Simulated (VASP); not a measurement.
# AcSe (Fm-3m) in VASP: notebook

The runs below take AcSe through single point, with PBEsol.

All numbers are computed with VASP 6.6.1; they aren't measurements. Logs are shortened: lines on timing, memory, paths and dates and some standing lists are left out, and cuts for length are marked.

**1. The cell of the first run**

The structure is cubic, space group Fm-3m (No. 225). Conventional cell: a = 6.232 Å, b = 6.232 Å, c = 6.232 Å, α = 90.00°, β = 90.00°, γ = 90.00°. Within 4.1 Å of Ac (site symmetry m-3m) lie 6 Se at 3.12 Å. Se (site symmetry m-3m) has 6 Ac at 3.12 Å within 4.1 Å.

**2. Single point, PBEsol (30.25 Å³/atom)**

Input file INCAR:

```
SYSTEM = AcSe
PREC = Accurate ; ENCUT = 500
EDIFF = 1E-6 ; ISMEAR = 0
SIGMA = 0.05 ; LREAL = .False.
LASPH = .True. ; NELM = 200
ALGO = Normal ; ISIF = 2
LWAVE = .False. ; LCHARG = .True.
GGA = PS ; LELF = .True.
LVHAR = .True. ; NBANDS = 16
GGA_COMPAT = .False. ; LMAXMIX = 6
```

Input file KPOINTS:

```
regular mesh
0
Gamma
  6 6 6
  0 0 0
```

Input file POSCAR:

```
AcSe
1.0
    0.0000000000      3.1157651789      3.1157651789
    3.1157651789      0.0000000000      3.1157651789
    3.1157651789      3.1157651789      0.0000000000
Ac Se
1 1
Direct
    0.5000000000      0.5000000000      0.5000000000
    0.0000000000      0.0000000000      0.0000000000
```

Potentials or basis: VASP PAW PBE potentials, release 64 (Ac, Se).

Run with:

```sh
$ cat potpaw_PBE.64/Ac/POTCAR potpaw_PBE.64/Se/POTCAR > POTCAR
$ mpirun -np 1 vasp_std > vasp.out
```

OUTCAR:

```text
SYSTEM = AcSe
   PREC = Accurate
   ENCUT = 500
   EDIFF = 1E-6
   ISMEAR = 0
   LREAL = .False.
   LASPH = .True.
   NELM = 200
   ISIF = 2
   GGA = PS

 ion  position               nearest neighbor table
   1  0.500  0.500  0.500-   2 3.12   2 3.12   2 3.12   2 3.12   2 3.12   2 3.12
   2  0.000  0.000  0.000-   1 3.12   1 3.12   1 3.12   1 3.12   1 3.12   1 3.12

  LATTYP: Found a face centered cubic cell.
 ALAT       =     6.2315303578

  Lattice vectors:

 A1 = (   0.0000000000,   3.1157651789,   3.1157651789)
 A2 = (   3.1157651789,   0.0000000000,   3.1157651789)
 A3 = (   3.1157651789,   3.1157651789,   0.0000000000)

Analysis of symmetry for initial positions (statically):
=====================================================================
 Subroutine PRICEL returns:
 Original cell was already a primitive cell.

 Routine SETGRP: Setting up the symmetry group for a
 face centered cubic supercell.

 Subroutine GETGRP returns: Found 48 space group operations
 (whereof 48 operations were pure point group operations)
 out of a pool of 48 trial point group operations.

The static configuration has the point symmetry O_h .

Analysis of symmetry for dynamics (positions and initial velocities):
=====================================================================
 Subroutine PRICEL returns:
 Original cell was already a primitive cell.

 Routine SETGRP: Setting up the symmetry group for a
 face centered cubic supercell.

 Subroutine GETGRP returns: Found 48 space group operations
 (whereof 48 operations were pure point group operations)
 out of a pool of 48 trial point group operations.

The dynamic configuration has the point symmetry O_h .

 Subroutine INISYM returns: Found 48 space group operations
 (whereof 48 operations are pure point group operations),
 and found     1 'primitive' translations

----------------------------------------------------------------------------------------

                                     Primitive cell

  volume of cell :      60.4957

  direct lattice vectors                    reciprocal lattice vectors
     0.000000000  3.115765179  3.115765179    -0.160474224  0.160474224  0.160474224
     3.115765179  0.000000000  3.115765179     0.160474224 -0.160474224  0.160474224
     3.115765179  3.115765179  0.000000000     0.160474224  0.160474224 -0.160474224

  length of vectors
     4.406357373  4.406357373  4.406357373     0.277949510  0.277949510  0.277949510

  position of ions in fractional coordinates (direct lattice)
     0.500000000  0.500000000  0.500000000
     0.000000000  0.000000000  0.000000000

  ion indices of the primitive-cell ions
   primitive index   ion index
                 1           1
                 2           2

----------------------------------------------------------------------------------------

 KPOINTS: regular mesh

Automatic generation of k-mesh.
 Grid dimensions read from file:
 generate k-points for:    6    6    6

 Generating k-lattice:

  Cartesian coordinates                     Fractional coordinates (reciprocal lattice)
    -0.026745704  0.026745704  0.026745704     0.166666667  0.000000000  0.000000000
     0.026745704 -0.026745704  0.026745704     0.000000000  0.166666667  0.000000000
     0.026745704  0.026745704 -0.026745704     0.000000000  0.000000000  0.166666667

  Length of vectors
     0.046324918  0.046324918  0.046324918

  Shift w.r.t. Gamma in fractional coordinates (k-lattice)
     0.000000000  0.000000000  0.000000000

 Subroutine IBZKPT returns following result:
 ===========================================

 Found     16 irreducible k-points:

 Following reciprocal coordinates:
            Coordinates               Weight
  0.000000  0.000000  0.000000      1.000000
  0.166667  0.000000  0.000000      8.000000
  0.333333  0.000000  0.000000      8.000000
  0.500000  0.000000  0.000000      4.000000
  0.166667  0.166667  0.000000      6.000000
  0.333333  0.166667  0.000000     24.000000
[... 8 lines left out ...]
 -0.333333  0.333333  0.166667     24.000000
 -0.333333  0.500000  0.166667     12.000000
   k-points           NKPTS =     16   k-points in BZ     NKDIM =     16   number of bands    NBANDS=     16
   number of dos      NEDOS =    301   number of ions     NIONS =      2
   total plane-waves  NPLWV =  32768
   dimension x,y,z NGX =    32 NGY =   32 NGZ =   32
   dimension x,y,z NGXF=    64 NGYF=   64 NGZF=   64
   ions per type =               1   1
   NGX,Y,Z   is equivalent  to a cutoff of  12.07, 12.07, 12.07 a.u.
   NGXF,Y,Z  is equivalent  to a cutoff of  24.15, 24.15, 24.15 a.u.
 SYSTEM =  AcSe
   PREC   = accura    normal or accurate (medium, high low for compatibility)
   ISTART =      0    job   : 0-new  1-cont  2-samecut
   ICHARG =      2    charge: 1-file 2-atom 10-const
   ISPIN  =      1    spin polarized calculation?
   LNONCOLLINEAR =      F non collinear calculations
   LSORBIT =      F    spin-orbit coupling
   LASPH  =      T    aspherical Exc in radial PAW
   ENCUT  =  500.0 eV  36.75 Ry    6.06 a.u.   8.03  8.03  8.03*2*pi/ulx,y,z
   NELM   =    200;   NELMIN=  2; NELMDL= -5     # of ELM steps
   EDIFF  = 0.1E-05   stopping-criterion for ELM
   LREAL  =      F    real-space projection
   EDIFFG = 0.1E-04   stopping-criterion for IOM
   NSW    =      0    number of steps for IOM
   IBRION =     -1    ionic relax: 0-MD 1-quasi-New 2-CG
   NFREE  =      0    steps in history (QN), initial steepest desc. (CG)
   ISIF   =      2    stress and relaxation
   ISYM   =      2    0-nonsym 1-usesym 2-fastsym
   POTIM  = 0.5000    time-step for ionic-motion
   TEBEG  =    0.0;   TEEND  =   0.0 temperature during run
   PSTRESS=    0.0 pullay stress
   NELECT =      17.0000    total number of electrons
   NUPDOWN=      -1.0000    fix difference up-down
   EMIN   =  10.00;   EMAX   =-10.00  energy-range for DOS
   EFERMI =   0.00;   METHOD = LEGACY
   ISMEAR =     0;   SIGMA  =   0.05  broadening in eV -4-tet -1-fermi 0-gaus
   EFERMI_NEDOS =   21; number of points for ismear=-14 and -15
   IALGO  =     38    algorithm
   IMIX   =      4    mixing-type and parameters
     AMIX     =   0.40;   BMIX     =  1.00
     AMIX_MAG =   1.60;   BMIX_MAG =  1.00
  volume/ion in A,a.u.               =      30.25       204.12
  Fermi-wavevector in a.u.,A,eV,Ry     =   1.072300  2.026354 15.644358  1.149828
  Thomas-Fermi vector in A             =   2.208066
   LORBIT       =      0    0 simple, 1 ext, 2 COOP (PROOUT), +10 PAW based schemes
   GGA     = PS    functional components
   LHFCALC =     F    Hartree Fock is set to
   AEXX    =    0.0000 exact exchange contribution
   IVDW    =     0    specifies the selected vdW correction
   LEPSILON=     F    determine dielectric tensor
   LRPA    =     F    only Hartree local field effects (RPA)
 non-spin polarized calculation
 Gauss-broadening in eV      SIGMA  =   0.05
  energy-cutoff  :      500.00
  volume of cell :       60.50
 maximum number of plane-waves:      1572
   NGX = 17   NGY = 17   NGZ = 17

 number of electron      16.9999997 magnetization

 Free energy of the ion-electron system (eV)
  ---------------------------------------------------
  ext. energy  EPLUGINS =         0.00000000
  ---------------------------------------------------
  free energy    TOTEN  =       -12.19197245 eV

  energy without entropy =      -12.19098469  energy(sigma->0) =      -12.19147857

 E-fermi :   7.2291     XC(G=0): -10.0581

 val. band max:        7.1841356423   @ k =   0.1667   0.0000   0.0000
 cond. band min:       7.2718595993   @ k =   0.0000   0.0000   0.0000
 fundamental gap:      0.0877239570
 Fermi energy:         7.2291302993

 k-point     1 :       0.0000    0.0000    0.0000
  band No.  band energies     occupation
      1     -28.7048      2.00000
      2      -8.3297      2.00000
      3      -8.3297      2.00000
      4      -8.3297      2.00000
      5      -7.1994      2.00000
      6       3.8959      2.00000
[... 8 lines left out ...]
     15       9.7087      0.00000
     16      12.4975      0.00000

 k-point     2 :       0.1667    0.0000    0.0000
  band No.  band energies     occupation
      1     -28.6970      2.00000
      2      -8.8852      2.00000
      3      -8.3412      2.00000
      4      -8.3412      2.00000
      5      -6.5680      2.00000
      6       2.9112      2.00000
[... 8 lines left out ...]
     15      10.5806      0.00000
     16      12.3772      0.00000

 k-point     3 :       0.3333    0.0000    0.0000
  band No.  band energies     occupation
      1     -28.6813      2.00000
      2      -9.5048      2.00000
      3      -8.3637      2.00000
      4      -8.3637      2.00000
      5      -5.7815      2.00000
      6       1.6791      2.00000
[... 8 lines left out ...]
     15      11.7562      0.00000
     16      11.7577      0.00000

 k-point     4 :       0.5000    0.0000    0.0000
  band No.  band energies     occupation
      1     -28.6734      2.00000
      2      -9.7357      2.00000
      3      -8.3747      2.00000
      4      -8.3747      2.00000
      5      -5.4567      2.00000
      6       1.1899      2.00000
[... 8 lines left out ...]
     15      11.8107      0.00000
     16      11.8107      0.00000
[... 172 lines left out ...]
 k-point    14 :       0.5000    0.3333    0.1667
  band No.  band energies     occupation
      1     -28.6710      2.00000
      2      -9.3130      2.00000
      3      -8.6271      2.00000
      4      -8.4797      2.00000
      5      -6.1127      2.00000
      6       2.1421      2.00000
[... 8 lines left out ...]
     15      11.9109      0.00000
     16      12.0379      0.00000

 k-point    15 :      -0.3333    0.3333    0.1667
  band No.  band energies     occupation
      1     -28.6658      2.00000
      2      -9.3047      2.00000
      3      -8.7022      2.00000
      4      -8.5609      2.00000
      5      -6.0922      2.00000
      6       2.1250      2.00000
[... 8 lines left out ...]
     15      12.1578      0.00000
     16      12.1818      0.00000

 k-point    16 :      -0.3333    0.5000    0.1667
  band No.  band energies     occupation
      1     -28.6633      2.00000
      2      -8.9014      2.00000
      3      -8.8991      2.00000
      4      -8.7013      2.00000
      5      -6.4590      2.00000
      6       2.6880      2.00000
[... 8 lines left out ...]
     15      11.8499      0.00000
     16      11.9705      0.00000

------------------------ aborting loop because EDIFF is reached ----------------------------------------

  FORCE on cell =-STRESS in cart. coord.  units (eV):
  Direction    XX          YY          ZZ          XY          YZ          ZX
  --------------------------------------------------------------------------------------
  -------------------------------------------------------------------------------------
  Total        0.0277783      0.0277783      0.0277783     -0.0000000     -0.0000000      0.0000000
  in kB        0.7356853      0.7356853      0.7356853     -0.0000000     -0.0000000      0.0000000
  external PRESSURE =       0.7356853 kB  Pullay stress =       0.0000000 kB

 VOLUME and BASIS-vectors are now :
 -----------------------------------------------------------------------------
  energy-cutoff  :      500.00
  volume of cell :       60.50
      direct lattice vectors                 reciprocal lattice vectors
     0.000000000  3.115765179  3.115765179    -0.160474224  0.160474224  0.160474224
     3.115765179  0.000000000  3.115765179     0.160474224 -0.160474224  0.160474224
     3.115765179  3.115765179  0.000000000     0.160474224  0.160474224 -0.160474224

 POSITION                                       TOTAL-FORCE (eV/Angst)
 -----------------------------------------------------------------------------------
      3.11577      3.11577      3.11577         0.000000     -0.000000      0.000000
      0.00000      0.00000      0.00000        -0.000000      0.000000     -0.000000
 -----------------------------------------------------------------------------------
    total drift:                                0.000000     -0.000000     -0.000000

  FREE ENERGIE OF THE ION-ELECTRON SYSTEM (eV)
  ---------------------------------------------------
  free  energy   TOTEN  =       -12.1919724497 eV

  energy  without entropy=      -12.1909846865  energy(sigma->0) =      -12.19147857
```

It took 8.9 s on 1 thread of Intel Xeon 6975P-C (Granite Rapids), shared host; peak memory 0.18 GiB.

Results:

* Free energy: -12.1920 eV
* Pressure: 0.1 GPa
* Band gap on the k mesh: zero (an odd number of electrons rules out a gap without spin polarisation)

Levels at points of the mesh, in eV from the Fermi level:
```
           k point  band 5  band 6  band 7  band 8  band 9  band 10  band 11  band 12  band 13  band 14
(0.00, 0.00, 0.00)  -14.43   -3.33   -3.33   -3.33   -0.21     0.04     0.04     0.04     1.18     1.18
(0.50, 0.00, 0.00)  -12.69   -6.04   -4.72   -4.72    1.48     2.56     3.09     3.09     3.13     3.13
(0.50, 0.50, 0.00)  -14.23   -3.64   -3.34   -3.34   -1.99     2.45     2.61     3.56     3.99     4.24
```

Caveat: the PAW data sets were made with another functional, which shifts forces and pressure a little; spin-orbit coupling is left out, which moves the levels of the heavy elements; an odd number of electrons without spin polarisation forces a metal; a magnetic or distorted state may lie lower.

**3. Single point, PBEsol (31.06 Å³/atom)**

This run uses another cell than the first one, of 31.06 Å³/atom.

Input file INCAR:

```
  PREC = Accurate
  ENCUT = 500
  EDIFF = 1E-6
  ISMEAR = 0
  SIGMA = 0.05
  LREAL = F
  LASPH = T
  NELM = 200
  ALGO = Normal
  ISIF = 2
  LWAVE = F
  LCHARG = F
  GGA = PS
  NBANDS = 16
  GGA_COMPAT = F
  LMAXMIX = 6
```

Input file KPOINTS:

```
Automatic mesh
0
Gamma
  6 6 6
```

Input file POSCAR:

```
AcSe
1.0
    0.0000000000      3.1433771421      3.1433771421
    3.1433771421      0.0000000000      3.1433771421
    3.1433771421      3.1433771421      0.0000000000
Ac Se
1 1
Direct
    0.5000000000      0.5000000000      0.5000000000
    0.0000000000      0.0000000000      0.0000000000
```

Potentials or basis: VASP PAW PBE potentials, release 64 (Ac, Se).

Run with:

```sh
$ cat potpaw_PBE.64/Ac/POTCAR potpaw_PBE.64/Se/POTCAR > POTCAR
$ mpirun -np 1 vasp_std > vasp.out
```

Run time: 8.5 s. Hardware: 1 thread of Intel Xeon 6975P-C (Granite Rapids), shared host; peak memory 0.19 GiB.

Results (log left out):

```yaml
Free_energy: -12.1835 eV
Pressure: -1.7 GPa
Band_gap_on_the_k_mesh: zero (an odd number of electrons rules out a gap without spin polarisation)
```

Levels at points of the mesh, in eV from the Fermi level:
```csv
k point,band 7,band 8,band 9,band 10,band 11,band 12
"(0.00, 0.00, 0.00)",-3.33,-3.33,-0.36,0.05,0.05,0.05
"(0.50, 0.00, 0.00)",-4.67,-4.67,1.44,2.46,2.98,2.98
"(0.50, 0.50, 0.00)",-3.37,-3.37,-1.93,2.28,2.53,3.49
```

Caveat: the PAW data sets were made with another functional, which shifts forces and pressure a little; spin-orbit coupling is left out, which moves the levels of the heavy elements; an odd number of electrons without spin polarisation forces a metal; a magnetic or distorted state may lie lower.

The gap in the log of VASP goes by the Fermi energy; the results here count the filled bands.